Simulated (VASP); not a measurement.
# TiO (F-43m) in VASP: a series of runs

The runs below take TiO through single point, with PBE, PBE-based screened hybrid.

All numbers are computed with VASP 6.6.1; they aren't measurements. Logs are shortened: lines on timing, memory, paths and dates and some standing lists are left out, and cuts for length are marked.

## (1) The cell of the first run

It takes space group F-43m (No. 216, cubic). Conventional cell: a = 4.939 Å, b = 4.939 Å, c = 4.939 Å, α = 90.00°, β = 90.00°, γ = 90.00°. Within 2.8 Å of Ti (site symmetry -43m) lie 4 O at 2.14 Å. Within 2.8 Å of O (site symmetry -43m) lie 4 Ti at 2.14 Å.

## (2) Single point, PBE

Contents of INCAR:

```
ALGO     = Normal         # electronic algorithm
EDIFF    = 1E-6           # SCF threshold, eV
ENCUT    = 520            # plane-wave cutoff, eV
GGA      = PE             # functional
ISIF     = 2              # what is computed and relaxed
ISMEAR   = -1             # smearing method
LASPH    = T              # aspherical terms in the spheres
LCHARG   = F              # write CHGCAR
LREAL    = F              # projectors in reciprocal space
LWAVE    = F              # write WAVECAR
NBANDS   = 16             # bands
NELM     = 60             # most SCF steps
PREC     = Accurate       # precision mode
SIGMA    = 0.05           # smearing width, eV
```

Contents of KPOINTS:

```
k-points
0
Gamma
  9 9 9
```

Contents of POSCAR:

```
TiO
1.0
    0.0000000000      2.4692916300      2.4692916300
    2.4692916300      0.0000000000      2.4692916300
    2.4692916300      2.4692916300      0.0000000000
Ti O
1 1
Direct
    0.0000000000      0.0000000000      0.0000000000
    0.2500000000      0.2500000000      0.2500000000
```

Potentials or basis: VASP PAW PBE potentials, release 64 (Ti_sv, O).

Command:

```
> cat potpaw_PBE.64/Ti_sv/POTCAR potpaw_PBE.64/O/POTCAR > POTCAR
> mpirun -np 1 vasp_std > vasp.out
```

OUTCAR:

```text
EDIFF = 1E-6
   ENCUT = 520
   GGA = PE
   ISIF = 2
   ISMEAR = -1
   LASPH = T
   LREAL = F
   NELM = 60
   PREC = Accurate

 ion  position               nearest neighbor table
   1  0.000  0.000  0.000-   2 2.14   2 2.14   2 2.14   2 2.14
   2  0.250  0.250  0.250-   1 2.14   1 2.14   1 2.14   1 2.14

  LATTYP: Found a face centered cubic cell.
 ALAT       =     4.9385832600

  Lattice vectors:

 A1 = (   0.0000000000,   2.4692916300,   2.4692916300)
 A2 = (   2.4692916300,   0.0000000000,   2.4692916300)
 A3 = (   2.4692916300,   2.4692916300,   0.0000000000)

Analysis of symmetry for initial positions (statically):
=====================================================================
 Subroutine PRICEL returns:
 Original cell was already a primitive cell.

 Routine SETGRP: Setting up the symmetry group for a
 face centered cubic supercell.

 Subroutine GETGRP returns: Found 24 space group operations
 (whereof 24 operations were pure point group operations)
 out of a pool of 48 trial point group operations.

The static configuration has the point symmetry T_d .

Analysis of symmetry for dynamics (positions and initial velocities):
=====================================================================
 Subroutine PRICEL returns:
 Original cell was already a primitive cell.

 Routine SETGRP: Setting up the symmetry group for a
 face centered cubic supercell.

 Subroutine GETGRP returns: Found 24 space group operations
 (whereof 24 operations were pure point group operations)
 out of a pool of 48 trial point group operations.

The dynamic configuration has the point symmetry T_d .

 Subroutine INISYM returns: Found 24 space group operations
 (whereof 24 operations are pure point group operations),
 and found     1 'primitive' translations

----------------------------------------------------------------------------------------

                                     Primitive cell

  volume of cell :      30.1125

  direct lattice vectors                    reciprocal lattice vectors
     0.000000000  2.469291630  2.469291630    -0.202487221  0.202487221  0.202487221
     2.469291630  0.000000000  2.469291630     0.202487221 -0.202487221  0.202487221
     2.469291630  2.469291630  0.000000000     0.202487221  0.202487221 -0.202487221

  length of vectors
     3.492105713  3.492105713  3.492105713     0.350718155  0.350718155  0.350718155

  position of ions in fractional coordinates (direct lattice)
     0.000000000  0.000000000  0.000000000
     0.250000000  0.250000000  0.250000000

  ion indices of the primitive-cell ions
   primitive index   ion index
                 1           1
                 2           2

----------------------------------------------------------------------------------------

 KPOINTS: k-points

Automatic generation of k-mesh.
 Grid dimensions read from file:
 generate k-points for:    9    9    9

 Generating k-lattice:

  Cartesian coordinates                     Fractional coordinates (reciprocal lattice)
    -0.022498580  0.022498580  0.022498580     0.111111111  0.000000000  0.000000000
     0.022498580 -0.022498580  0.022498580     0.000000000  0.111111111  0.000000000
     0.022498580  0.022498580 -0.022498580     0.000000000  0.000000000  0.111111111

  Length of vectors
     0.038968684  0.038968684  0.038968684

  Shift w.r.t. Gamma in fractional coordinates (k-lattice)
     0.000000000  0.000000000  0.000000000

 Subroutine IBZKPT returns following result:
 ===========================================

 Found     35 irreducible k-points:

 Following reciprocal coordinates:
            Coordinates               Weight
  0.000000  0.000000  0.000000      1.000000
  0.111111  0.000000  0.000000      8.000000
  0.222222  0.000000  0.000000      8.000000
  0.333333  0.000000  0.000000      8.000000
  0.444444  0.000000  0.000000      8.000000
  0.111111  0.111111  0.000000      6.000000
[... 16 lines left out ...]
 -0.333333  0.333333  0.000000     12.000000
  0.444444  0.444444  0.000000      6.000000
 [... further k-points ...]
   k-points           NKPTS =     35   k-points in BZ     NKDIM =     35   number of bands    NBANDS=     16
   number of dos      NEDOS =    301   number of ions     NIONS =      2
   total plane-waves  NPLWV =  21952
   dimension x,y,z NGX =    28 NGY =   28 NGZ =   28
   dimension x,y,z NGXF=    56 NGYF=   56 NGZF=   56
   ions per type =               1   1
   NGX,Y,Z   is equivalent  to a cutoff of  13.33, 13.33, 13.33 a.u.
   NGXF,Y,Z  is equivalent  to a cutoff of  26.66, 26.66, 26.66 a.u.
 SYSTEM =  unknown system
   PREC   = accura    normal or accurate (medium, high low for compatibility)
   ISTART =      0    job   : 0-new  1-cont  2-samecut
   ICHARG =      2    charge: 1-file 2-atom 10-const
   ISPIN  =      1    spin polarized calculation?
   LNONCOLLINEAR =      F non collinear calculations
   LSORBIT =      F    spin-orbit coupling
   LASPH  =      T    aspherical Exc in radial PAW
   ENCUT  =  520.0 eV  38.22 Ry    6.18 a.u.   6.49  6.49  6.49*2*pi/ulx,y,z
   NELM   =     60;   NELMIN=  2; NELMDL= -5     # of ELM steps
   EDIFF  = 0.1E-05   stopping-criterion for ELM
   LREAL  =      F    real-space projection
   EDIFFG = 0.1E-04   stopping-criterion for IOM
   NSW    =      0    number of steps for IOM
   IBRION =     -1    ionic relax: 0-MD 1-quasi-New 2-CG
   NFREE  =      0    steps in history (QN), initial steepest desc. (CG)
   ISIF   =      2    stress and relaxation
   ISYM   =      2    0-nonsym 1-usesym 2-fastsym
   POTIM  = 0.5000    time-step for ionic-motion
   TEBEG  =    0.0;   TEEND  =   0.0 temperature during run
   PSTRESS=    0.0 pullay stress
   NELECT =      18.0000    total number of electrons
   NUPDOWN=      -1.0000    fix difference up-down
   EMIN   =  10.00;   EMAX   =-10.00  energy-range for DOS
   EFERMI =   0.00;   METHOD = LEGACY
   ISMEAR =    -1;   SIGMA  =   0.05  broadening in eV -4-tet -1-fermi 0-gaus
   EFERMI_NEDOS =   21; number of points for ismear=-14 and -15
   IALGO  =     38    algorithm
   IMIX   =      4    mixing-type and parameters
     AMIX     =   0.40;   BMIX     =  1.00
     AMIX_MAG =   1.60;   BMIX_MAG =  1.00
  volume/ion in A,a.u.               =      15.06       101.60
  Fermi-wavevector in a.u.,A,eV,Ry     =   1.379060  2.606046 25.875663  1.901808
  Thomas-Fermi vector in A             =   2.504065
   LORBIT       =      0    0 simple, 1 ext, 2 COOP (PROOUT), +10 PAW based schemes
   GGA     = PE    functional components
   LHFCALC =     F    Hartree Fock is set to
   AEXX    =    0.0000 exact exchange contribution
   IVDW    =     0    specifies the selected vdW correction
   LEPSILON=     F    determine dielectric tensor
   LRPA    =     F    only Hartree local field effects (RPA)
 non-spin polarized calculation
  energy-cutoff  :      520.00
  volume of cell :       30.11
 maximum number of plane-waves:       869
 NGX is ok and might be reduce to    28
   NGX = 13   NGY = 13   NGZ = 13

 number of electron      18.0000007 magnetization

 Free energy of the ion-electron system (eV)
  ---------------------------------------------------
  ext. energy  EPLUGINS =         0.00000000
  ---------------------------------------------------
  free energy    TOTEN  =       -16.75799596 eV

  energy without entropy =      -16.73042546  energy(sigma->0) =      -16.74421071

 E-fermi :   6.5550     XC(G=0): -10.3625

 val. band max:        6.5523750556   @ k =  -0.2222   0.2222   0.0000
 cond. band min:       6.5566890214   @ k =  -0.2222   0.3333   0.1111
 fundamental gap:      0.0043139658
 Fermi energy:         6.5550472619

 k-point     1 :       0.0000    0.0000    0.0000
  band No.  band energies     occupation
      1     -51.6753      2.00000
      2     -27.8593      2.00000
      3     -27.8593      2.00000
      4     -27.8593      2.00000
      5     -13.6566      2.00000
      6       0.4946      2.00000
[... 8 lines left out ...]
     15      19.0260      0.00000
     16      19.0260      0.00000

 k-point     2 :       0.1111    0.0000    0.0000
  band No.  band energies     occupation
      1     -51.6737      2.00000
      2     -27.8775      2.00000
      3     -27.8616      2.00000
      4     -27.8616      2.00000
      5     -13.6130      2.00000
      6       0.3298      2.00000
[... 8 lines left out ...]
     15      17.6081      0.00000
     16      19.1318      0.00000

 k-point     3 :       0.2222    0.0000    0.0000
  band No.  band energies     occupation
      1     -51.6696      2.00000
      2     -27.9234      2.00000
      3     -27.8673      2.00000
      4     -27.8673      2.00000
      5     -13.5061      2.00000
      6       0.0540      2.00000
[... 8 lines left out ...]
     15      15.4305      0.00000
     16      19.2312      0.00000

 k-point     4 :       0.3333    0.0000    0.0000
  band No.  band energies     occupation
      1     -51.6650      2.00000
      2     -27.9749      2.00000
      3     -27.8738      2.00000
      4     -27.8738      2.00000
      5     -13.3886      2.00000
      6      -0.0921      2.00000
[... 8 lines left out ...]
     15      13.6074      0.00000
     16      19.0552      0.00000

 k-point     5 :       0.4444    0.0000    0.0000
  band No.  band energies     occupation
      1     -51.6619      2.00000
      2     -28.0081      2.00000
      3     -27.8781      2.00000
      4     -27.8781      2.00000
      5     -13.3141      2.00000
      6      -0.1108      2.00000
[... 8 lines left out ...]
     15      12.3394      0.00000
     16      18.8440      0.00000

 k-point     6 :       0.1111    0.1111    0.0000
  band No.  band energies     occupation
      1     -51.6732      2.00000
      2     -27.8783      2.00000
      3     -27.8649      2.00000
      4     -27.8649      2.00000
      5     -13.5987      2.00000
      6       0.2652      2.00000
[... 8 lines left out ...]
     15      18.2216      0.00000
     16      18.6119      0.00000

 k-point     7 :       0.2222    0.1111    0.0000
  band No.  band energies     occupation
      1     -51.6699      2.00000
      2     -27.9124      2.00000
      3     -27.8716      2.00000
      4     -27.8700      2.00000
      5     -13.5135      2.00000
      6       0.0479      2.00000
[... 8 lines left out ...]
     15      16.3722      0.00000
     16      18.4467      0.00000

 k-point     8 :       0.3333    0.1111    0.0000
  band No.  band energies     occupation
      1     -51.6655      2.00000
      2     -27.9598      2.00000
      3     -27.8783      2.00000
      4     -27.8778      2.00000
      5     -13.4004      2.00000
      6      -0.0796      2.00000
[... 8 lines left out ...]
     15      14.4443      0.00000
     16      18.4520      0.00000

 k-point     9 :       0.4444    0.1111    0.0000
  band No.  band energies     occupation
      1     -51.6619      2.00000
      2     -27.9971      2.00000
      3     -27.8861      2.00000
      4     -27.8820      2.00000
      5     -13.3127      2.00000
      6      -0.0672      2.00000
[... 8 lines left out ...]
     15      12.9364      0.00000
     16      18.0606      0.00000
[... 172 lines left out ...]
 k-point    19 :      -0.2222    0.2222    0.0000
  band No.  band energies     occupation
      1     -51.6633      2.00000
      2     -27.9658      2.00000
      3     -27.9058      2.00000
      4     -27.8747      2.00000
      5     -13.3465      2.00000
      6       0.0272      2.00000
[... 8 lines left out ...]
     15      14.6299      0.00000
     16      15.9045      0.00000

 k-point    20 :       0.3333    0.3333    0.0000
  band No.  band energies     occupation
      1     -51.6616      2.00000
      2     -27.9781      2.00000
      3     -27.8956      2.00000
      4     -27.8956      2.00000
      5     -13.3038      2.00000
      6      -0.3224      2.00000
[... 8 lines left out ...]
     15      16.3125      0.00000
     16      17.5058      0.00000

 k-point    21 :       0.4444    0.3333    0.0000
  band No.  band energies     occupation
      1     -51.6590      2.00000
      2     -27.9965      2.00000
      3     -27.9073      2.00000
      4     -27.9004      2.00000
      5     -13.2430      2.00000
      6      -0.2879      2.00000
[... 8 lines left out ...]
     15      15.2705      0.00000
     16      16.4976      0.00000

 k-point    22 :      -0.4444    0.3333    0.0000
  band No.  band energies     occupation
      1     -51.6576      2.00000
      2     -27.9977      2.00000
      3     -27.9265      2.00000
      4     -27.8990      2.00000
      5     -13.2116      2.00000
      6      -0.0958      2.00000
[... 8 lines left out ...]
     15      14.1825      0.00000
     16      15.4372      0.00000

 k-point    23 :      -0.3333    0.3333    0.0000
  band No.  band energies     occupation
      1     -51.6581      2.00000
      2     -27.9864      2.00000
      3     -27.9387      2.00000
      4     -27.8921      2.00000
      5     -13.2230      2.00000
      6       0.1542      2.00000
[... 8 lines left out ...]
     15      13.3251      0.00000
     16      14.9489      0.00000

 k-point    24 :       0.4444    0.4444    0.0000
  band No.  band energies     occupation
      1     -51.6575      2.00000
      2     -28.0115      2.00000
      3     -27.9063      2.00000
      4     -27.9063      2.00000
      5     -13.2080      2.00000
      6      -0.3728      2.00000
[... 8 lines left out ...]
     15      14.8225      0.00000
     16      17.3847      0.00000

 [... further k-points ...]
[... 5 lines left out ...]
  --------------------------------------------------------------------------------------
  -------------------------------------------------------------------------------------
  Total       -3.9995952     -3.9995952     -3.9995952     -0.0000000     -0.0000000      0.0000000
  in kB     -212.8038478   -212.8038478   -212.8038478     -0.0000000     -0.0000000      0.0000000
  external PRESSURE =    -212.8038478 kB  Pullay stress =       0.0000000 kB

 VOLUME and BASIS-vectors are now :
 -----------------------------------------------------------------------------
  energy-cutoff  :      520.00
  volume of cell :       30.11
      direct lattice vectors                 reciprocal lattice vectors
     0.000000000  2.469291630  2.469291630    -0.202487221  0.202487221  0.202487221
     2.469291630  0.000000000  2.469291630     0.202487221 -0.202487221  0.202487221
     2.469291630  2.469291630  0.000000000     0.202487221  0.202487221 -0.202487221

 POSITION                                       TOTAL-FORCE (eV/Angst)
 -----------------------------------------------------------------------------------
      0.00000      0.00000      0.00000        -0.000000     -0.000000     -0.000000
      1.23465      1.23465      1.23465         0.000000      0.000000      0.000000
 -----------------------------------------------------------------------------------
    total drift:                                0.000000      0.000000      0.000000

  FREE ENERGIE OF THE ION-ELECTRON SYSTEM (eV)
  ---------------------------------------------------
  free  energy   TOTEN  =       -16.7579959612 eV

  energy  without entropy=      -16.7304254644  energy(sigma->0) =      -16.74421071
```

Wall time 12 s (1 thread of Intel Xeon 6975P-C (Granite Rapids), shared host); peak memory 0.16 GiB.

Results:

| Quantity | Value |
| --- | --- |
| Free energy | -16.7580 eV |
| Pressure | -21.3 GPa |
| Band gap on the k mesh | zero (band 9 reaches 6.85 eV, above the bottom of band 10 at 6.46 eV) |

Levels at points of the mesh, in eV from the Fermi level:
```tsv
k point	band 6	band 7	band 8	band 9	band 10	band 11	band 12	band 13
(0.00, 0.00, 0.00)	-6.06	-6.06	-6.06	-1.36	0.34	0.34	2.38	2.38
```

Caveat: semilocal functionals often make such compounds metallic where correlation or magnetic order opens a gap, which also shifts bond lengths.

(Continued in part 2 of 2.)
